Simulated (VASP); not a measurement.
# TaN (P6_3mc) in VASP: a series of runs

Runs on TaN. Level: r2SCAN. Tasks: single point.

Program: VASP 6.6.1. These are calculated values, not measurements. Logs are shortened: lines on timing, memory, paths and dates and some standing lists are left out, and cuts for length are marked.

### 1 The cell of the first run

Symmetry: P6_3mc, No. 186, hexagonal system. Conventional cell: a = 3.113 Å, b = 3.113 Å, c = 6.076 Å, α = 90.00°, β = 90.00°, γ = 120.00°. Ta (site symmetry 3m) has 4 N at 1.96 to 2.10 Å within 2.6 Å. N (site symmetry 3m) has 4 Ta at 1.96 to 2.10 Å within 2.6 Å.

### 2 Single point, r2SCAN

Input file POSCAR:

```
TaN
1.0
    3.1134073687      0.0000000000      0.0000000000
   -1.5567036844      2.6962898737      0.0000000000
    0.0000000000      0.0000000000      6.0758200991
Ta N
2 2
Direct
    0.3333333333      0.6666666667      0.0315759308
    0.6666666667      0.3333333333      0.5315759308
    0.3333333333      0.6666666667      0.3534240692
    0.6666666667      0.3333333333      0.8534240692
```

Input file INCAR.step1:

```
SYSTEM = TaN
ALGO = Normal
EDIFF = 1E-5
ENCUT = 770
GGA = PE
GGA_COMPAT = .False.
ISMEAR = 0
LASPH = .True.
LCHARG = .False.
LREAL = .False.
LWAVE = .True.
NBANDS = 26
NELM = 120
PREC = Accurate
SIGMA = 0.1
```

Input file INCAR.step2:

```
SYSTEM = TaN
ALGO = Normal
EDIFF = 1E-6
ENCUT = 770
GGA_COMPAT = .False.
ISIF = 2
ISMEAR = 0
ISTART = 1
LASPH = .True.
LCHARG = .True.
LELF = .True.
LMIXTAU = .True.
LREAL = .False.
LVHAR = .True.
LWAVE = .False.
METAGGA = R2SCAN
NBANDS = 26
NELM = 120
PREC = Accurate
SIGMA = 0.1
```

Input file KPOINTS:

```
k-points
0
Gamma
  18 18 8
  0 0 0
```

Potentials or basis: VASP PAW PBE potentials, release 64 (Ta_sv_GW, N).

Started as:

```bash
cat potpaw_PBE.64/Ta_sv_GW/POTCAR potpaw_PBE.64/N/POTCAR > POTCAR
cp INCAR.step1 INCAR
mpirun -np 1 vasp_std > vasp.out
cp INCAR.step2 INCAR
mpirun -np 1 vasp_std > vasp.out
```

OUTCAR:

```text
SYSTEM = TaN
   EDIFF = 1E-6
   ENCUT = 770
   ISIF = 2
   ISMEAR = 0
   ISTART = 1
   LASPH = .True.
   LREAL = .False.
   METAGGA = R2SCAN
   NELM = 120
   PREC = Accurate

 ion  position               nearest neighbor table
   1  0.333  0.667  0.032-   3 1.96   4 2.10   4 2.10   4 2.10
   2  0.667  0.333  0.532-   4 1.96   3 2.10   3 2.10   3 2.10
   3  0.333  0.667  0.353-   1 1.96   2 2.10   2 2.10   2 2.10
   4  0.667  0.333  0.853-   2 1.96   1 2.10   1 2.10   1 2.10

  LATTYP: Found a hexagonal cell.
 ALAT       =     3.1134073687
 C/A-ratio  =     1.9515018048

  Lattice vectors:

 A1 = (   3.1134073687,   0.0000000000,   0.0000000000)
 A2 = (  -1.5567036844,   2.6962898737,   0.0000000000)
 A3 = (   0.0000000000,   0.0000000000,   6.0758200991)

Analysis of symmetry for initial positions (statically):
=====================================================================
 Subroutine PRICEL returns:
 Original cell was already a primitive cell.

 Routine SETGRP: Setting up the symmetry group for a
 hexagonal supercell.

 Subroutine GETGRP returns: Found 12 space group operations
 (whereof  6 operations were pure point group operations)
 out of a pool of 24 trial point group operations.

The static configuration has the point symmetry C_3v.
 The point group associated with its full space group is C_6v.

Analysis of symmetry for dynamics (positions and initial velocities):
=====================================================================
 Subroutine PRICEL returns:
 Original cell was already a primitive cell.

 Routine SETGRP: Setting up the symmetry group for a
 hexagonal supercell.

 Subroutine GETGRP returns: Found 12 space group operations
 (whereof  6 operations were pure point group operations)
 out of a pool of 24 trial point group operations.

The dynamic configuration has the point symmetry C_3v.
 The point group associated with its full space group is C_6v.

 Subroutine INISYM returns: Found 12 space group operations
 (whereof  6 operations are pure point group operations),
 and found     1 'primitive' translations

----------------------------------------------------------------------------------------

                                     Primitive cell

  volume of cell :      51.0044

  direct lattice vectors                    reciprocal lattice vectors
     3.113407369  0.000000000  0.000000000     0.321191506  0.185440002  0.000000000
    -1.556703684  2.696289874  0.000000000     0.000000000  0.370880004  0.000000000
     0.000000000  0.000000000  6.075820099     0.000000000  0.000000000  0.164586835

  length of vectors
     3.113407369  3.113407369  6.075820099     0.370880004  0.370880004  0.164586835

  position of ions in fractional coordinates (direct lattice)
     0.333333333  0.666666667  0.031575931
     0.666666667  0.333333333  0.531575931
     0.333333333  0.666666667  0.353424069
     0.666666667  0.333333333  0.853424069

  ion indices of the primitive-cell ions
   primitive index   ion index
                 1           1
                 2           2
                 3           3
                 4           4

----------------------------------------------------------------------------------------

 KPOINTS: k-points

Automatic generation of k-mesh.
 Grid dimensions read from file:
 generate k-points for:   18   18    8

 Generating k-lattice:

  Cartesian coordinates                     Fractional coordinates (reciprocal lattice)
     0.017843973  0.010302222  0.000000000     0.055555556  0.000000000  0.000000000
     0.000000000  0.020604445  0.000000000     0.000000000  0.055555556  0.000000000
     0.000000000  0.000000000  0.020573354     0.000000000  0.000000000  0.125000000

  Length of vectors
     0.020604445  0.020604445  0.020573354

  Shift w.r.t. Gamma in fractional coordinates (k-lattice)
     0.000000000  0.000000000  0.000000000

 Subroutine IBZKPT returns following result:
 ===========================================

 Found    185 irreducible k-points:

 Following reciprocal coordinates:
            Coordinates               Weight
  0.000000  0.000000  0.000000      1.000000
  0.055556  0.000000  0.000000      6.000000
  0.111111  0.000000  0.000000      6.000000
  0.166667 -0.000000  0.000000      6.000000
  0.222222  0.000000  0.000000      6.000000
  0.277778 -0.000000  0.000000      6.000000
[... 16 lines left out ...]
  0.333333  0.111111  0.000000     12.000000
  0.388889  0.111111  0.000000     12.000000
 [... further k-points ...]
   k-points           NKPTS =    185   k-points in BZ     NKDIM =    185   number of bands    NBANDS=     26
   number of dos      NEDOS =    301   number of ions     NIONS =      4
   total plane-waves  NPLWV =  43904
   dimension x,y,z NGX =    28 NGY =   28 NGZ =   56
   dimension x,y,z NGXF=    56 NGYF=   56 NGZF=  112
   ions per type =               2   2
   NGX,Y,Z   is equivalent  to a cutoff of  14.95, 14.95, 15.32 a.u.
   NGXF,Y,Z  is equivalent  to a cutoff of  29.90, 29.90, 30.65 a.u.
 SYSTEM =  TaN
   PREC   = accura    normal or accurate (medium, high low for compatibility)
   ISTART =      1    job   : 0-new  1-cont  2-samecut
   ICHARG =      0    charge: 1-file 2-atom 10-const
   ISPIN  =      1    spin polarized calculation?
   LNONCOLLINEAR =      F non collinear calculations
   LSORBIT =      F    spin-orbit coupling
   LASPH  =      T    aspherical Exc in radial PAW
   ENCUT  =  770.0 eV  56.59 Ry    7.52 a.u.   7.04  7.04 13.75*2*pi/ulx,y,z
   NELM   =    120;   NELMIN=  2; NELMDL=  0     # of ELM steps
   EDIFF  = 0.1E-05   stopping-criterion for ELM
   LREAL  =      F    real-space projection
   EDIFFG = 0.1E-04   stopping-criterion for IOM
   NSW    =      0    number of steps for IOM
   IBRION =     -1    ionic relax: 0-MD 1-quasi-New 2-CG
   NFREE  =      0    steps in history (QN), initial steepest desc. (CG)
   ISIF   =      2    stress and relaxation
   ISYM   =      2    0-nonsym 1-usesym 2-fastsym
   POTIM  = 0.5000    time-step for ionic-motion
   TEBEG  =    0.0;   TEEND  =   0.0 temperature during run
   PSTRESS=    0.0 pullay stress
   NELECT =      36.0000    total number of electrons
   NUPDOWN=      -1.0000    fix difference up-down
   EMIN   =  10.00;   EMAX   =-10.00  energy-range for DOS
   EFERMI =   0.00;   METHOD = LEGACY
   ISMEAR =     0;   SIGMA  =   0.10  broadening in eV -4-tet -1-fermi 0-gaus
   EFERMI_NEDOS =   21; number of points for ismear=-14 and -15
   IALGO  =     38    algorithm
   IMIX   =      4    mixing-type and parameters
     AMIX     =   0.40;   BMIX     =  1.00
     AMIX_MAG =   1.60;   BMIX_MAG =  1.00
  volume/ion in A,a.u.               =      12.75        86.05
  Fermi-wavevector in a.u.,A,eV,Ry     =   1.457605  2.754474 28.907106  2.124612
  Thomas-Fermi vector in A             =   2.574387
   LORBIT       =      0    0 simple, 1 ext, 2 COOP (PROOUT), +10 PAW based schemes
   METAGGA = R2SCAN    functional components
   LHFCALC =     F    Hartree Fock is set to
   AEXX    =    0.0000 exact exchange contribution
   IVDW    =     0    specifies the selected vdW correction
   LEPSILON=     F    determine dielectric tensor
   LRPA    =     F    only Hartree local field effects (RPA)
 non-spin polarized calculation
 Gauss-broadening in eV      SIGMA  =   0.10
  energy-cutoff  :      770.00
  volume of cell :       51.00
 maximum number of plane-waves:      2494
   NGX = 15   NGY = 15   NGZ = 27

 number of electron      36.0000001 magnetization

 Free energy of the ion-electron system (eV)
  ---------------------------------------------------
  ext. energy  EPLUGINS =         0.00000000
  ---------------------------------------------------
  free energy    TOTEN  =      -124.16957981 eV

  energy without entropy =     -124.16602531  energy(sigma->0) =     -124.16780256

 E-fermi :  10.2592     XC(G=0): -13.3884

 val. band max:       10.2532146234   @ k =   0.0000   0.0000   0.3750
 cond. band min:      10.2752890511   @ k =   0.1111   0.0000   0.1250
 fundamental gap:      0.0220744277
 Fermi energy:        10.2591595429

 k-point     1 :       0.0000    0.0000    0.0000
  band No.  band energies     occupation
      1     -60.5224      2.00000
      2     -60.5104      2.00000
      3     -26.7075      2.00000
      4     -26.3205      2.00000
      5     -26.0309      2.00000
      6     -26.0309      2.00000
[... 18 lines left out ...]
     25      15.8543      0.00000
     26      17.1882      0.00000

 k-point     2 :       0.0556    0.0000    0.0000
  band No.  band energies     occupation
      1     -60.5212      2.00000
      2     -60.5094      2.00000
      3     -26.7020      2.00000
      4     -26.3200      2.00000
      5     -26.0502      2.00000
      6     -26.0356      2.00000
[... 18 lines left out ...]
     25      16.0786      0.00000
     26      16.9863      0.00000

 k-point     3 :       0.1111    0.0000    0.0000
  band No.  band energies     occupation
      1     -60.5176      2.00000
      2     -60.5063      2.00000
      3     -26.6862      2.00000
      4     -26.3187      2.00000
      5     -26.1054      2.00000
      6     -26.0770      2.00000
[... 18 lines left out ...]
     25      16.6758      0.00000
     26      16.7053      0.00000

 k-point     4 :       0.1667   -0.0000    0.0000
  band No.  band energies     occupation
      1     -60.5121      2.00000
      2     -60.5015      2.00000
      3     -26.6615      2.00000
      4     -26.3174      2.00000
      5     -26.1889      2.00000
      6     -26.1634      2.00000
[... 18 lines left out ...]
     25      16.4497      0.00000
     26      17.5241      0.00000
[... 496 lines left out ...]
      1     -60.4890      2.00000
      2     -60.4826      2.00000
      3     -26.5736      2.00000
      4     -26.4870      2.00000
      5     -26.4536      2.00000
      6     -26.3227      2.00000
[... 18 lines left out ...]
     25      16.4535      0.00000
     26      17.1552      0.00000

 k-point    23 :       0.3333    0.1111    0.0000
  band No.  band energies     occupation
      1     -60.4835      2.00000
      2     -60.4784      2.00000
      3     -26.5982      2.00000
      4     -26.5513      2.00000
      5     -26.4687      2.00000
      6     -26.3312      2.00000
[... 18 lines left out ...]
     25      16.4211      0.00000
     26      16.7036      0.00000

 k-point    24 :       0.3889    0.1111    0.0000
  band No.  band energies     occupation
      1     -60.4797      2.00000
      2     -60.4758      2.00000
      3     -26.6336      2.00000
      4     -26.5927      2.00000
      5     -26.4551      2.00000
      6     -26.3405      2.00000
[... 18 lines left out ...]
     25      15.8725      0.00000
     26      16.7732      0.00000

 [... further k-points ...]

------------------------ aborting loop because EDIFF is reached ----------------------------------------

  FORCE on cell =-STRESS in cart. coord.  units (eV):
  Direction    XX          YY          ZZ          XY          YZ          ZX
  --------------------------------------------------------------------------------------
  -------------------------------------------------------------------------------------
  Total        1.2805851      1.2805851      1.4752856     -0.0000000      0.0000000      0.0000000
  in kB       40.2264383     40.2264383     46.3424784     -0.0000000      0.0000000      0.0000000
  external PRESSURE =      42.2651183 kB  Pullay stress =       0.0000000 kB

 VOLUME and BASIS-vectors are now :
 -----------------------------------------------------------------------------
  energy-cutoff  :      770.00
  volume of cell :       51.00
      direct lattice vectors                 reciprocal lattice vectors
     3.113407369  0.000000000  0.000000000     0.321191506  0.185440002  0.000000000
    -1.556703684  2.696289874  0.000000000     0.000000000  0.370880004  0.000000000
     0.000000000  0.000000000  6.075820099     0.000000000  0.000000000  0.164586835

 POSITION                                       TOTAL-FORCE (eV/Angst)
 -----------------------------------------------------------------------------------
     -0.00000      1.79753      0.19185        -0.000000      0.000000     -0.026737
      1.55670      0.89876      3.22976         0.000000     -0.000000     -0.026737
     -0.00000      1.79753      2.14734         0.000000     -0.000000      0.026737
      1.55670      0.89876      5.18525         0.000000      0.000000      0.026737
 -----------------------------------------------------------------------------------
    total drift:                               -0.000001      0.000000      0.000848

  FREE ENERGIE OF THE ION-ELECTRON SYSTEM (eV)
  ---------------------------------------------------
  free  energy   TOTEN  =      -124.1695798086 eV

  energy  without entropy=     -124.1660253138  energy(sigma->0) =     -124.16780256
```

It took 12 min on 1 thread of Intel Xeon 6975P-C (Granite Rapids), shared host; peak memory 0.51 GiB.

What came out:

| Item | Value |
| --- | --- |
| Free energy | -124.1696 eV |
| Pressure | 4.2 GPa |
| Largest force | 0.027 eV/Å |
| Band gap on the k mesh | zero (bands 18 and 19 overlap by 0.24 eV) |

Forces in eV/Å, atoms in the order of the input:
```
Ta   0.000  0.000 -0.027
Ta   0.000  0.000 -0.027
N    0.000  0.000  0.027
N    0.000  0.000  0.027
```

Stress tensor (GPa, compression positive):
```
4.02 0.00 0.00
0.00 4.02 0.00
0.00 0.00 4.63
```

Caveat: the cell stands under pressure; the PAW data sets were made with another functional, which shifts forces and pressure a little; spin-orbit coupling is left out, which moves the levels of the heavy elements.

### 3 Single point, r2SCAN

This run uses another cell than the first one, of 12.95 Å³/atom.

Input file POSCAR:

```
TaN
1.0
    3.1344588824      0.0000000000      0.0000000000
   -1.5672294412      2.7145210193      0.0000000000
    0.0000000000      0.0000000000      6.0868569544
Ta N
2 2
Direct
    0.3333333333      0.6666666667      0.0312820972
    0.6666666667      0.3333333333      0.5312820972
    0.3333333333      0.6666666667      0.3537179028
    0.6666666667      0.3333333333      0.8537179028
```

Input file INCAR.step1:

```
SYSTEM = TaN
PREC = Accurate
ENCUT = 520
ISMEAR = 0
SIGMA = 0.1
LREAL = .False.
LASPH = .True.
NELM = 100
NBANDS = 24
GGA = PE
ALGO = Normal
EDIFF = 1E-4
LWAVE = .True.
LCHARG = .False.
```

Input file INCAR.step2:

```
SYSTEM = TaN
PREC = Accurate
ENCUT = 520
EDIFF = 1E-6
ISMEAR = 0
SIGMA = 0.1
LREAL = .False.
LASPH = .True.
NELM = 100
ALGO = Normal
ISIF = 2
LWAVE = .False.
LCHARG = .False.
METAGGA = R2SCAN
LMIXTAU = .True.
NBANDS = 24
ISTART = 1
```

Input file KPOINTS:

```
Automatic mesh
0
Gamma
  18 18 10
  0 0 0
```

Potentials or basis: VASP PAW PBE potentials, release 64 (Ta_pv, N).

Started as:

```bash
cat potpaw_PBE.64/Ta_pv/POTCAR potpaw_PBE.64/N/POTCAR > POTCAR
cp INCAR.step1 INCAR
mpirun -np 1 vasp_std > vasp.out
cp INCAR.step2 INCAR
mpirun -np 1 vasp_std > vasp.out
```

Run time: 13 min. Hardware: 1 thread of Intel Xeon 8259CL, shared host; peak memory 0.35 GiB.

Results (log left out):

```
Free energy            : -119.1078 eV
Pressure               : 1.2 GPa
Largest force          : 0.040 eV/Å
Band gap on the k mesh : zero (bands 16 and 17 overlap by 0.27 eV)
```

Forces in eV/Å, atoms in the order of the input:
```
Ta   0.000  0.000 -0.040
Ta   0.000  0.000 -0.040
N    0.000  0.000  0.040
N    0.000  0.000  0.040
```

Stress tensor (GPa, compression positive):
```
0.92 0.00 0.00
0.00 0.92 0.00
0.00 0.00 1.67
```

Levels at points of the mesh, in eV from the Fermi level:
| k point | band 13 | band 14 | band 15 | band 16 | band 17 | band 18 | band 19 | band 20 |
| --- | --- | --- | --- | --- | --- | --- | --- | --- |
| (0.00, 0.00, 0.00) | -4.79 | -4.79 | -0.87 | -0.85 | 0.20 | 0.20 | 2.37 | 2.37 |
| (0.50, 0.00, 0.00) | -5.14 | -3.96 | -2.43 | -0.66 | 1.20 | 2.38 | 2.80 | 3.62 |
| (0.00, 0.00, 0.50) | -5.31 | -5.31 | 0.10 | 0.10 | 1.05 | 1.05 | 1.05 | 1.05 |
| (0.50, 0.00, 0.50) | -5.10 | -5.10 | -1.06 | -1.06 | 1.61 | 1.61 | 3.51 | 3.51 |

Caveat: the PAW data sets were made with another functional, which shifts forces and pressure a little; spin-orbit coupling is left out, which moves the levels of the heavy elements.

The gap in the log of VASP goes by the Fermi energy; the results here count the filled bands.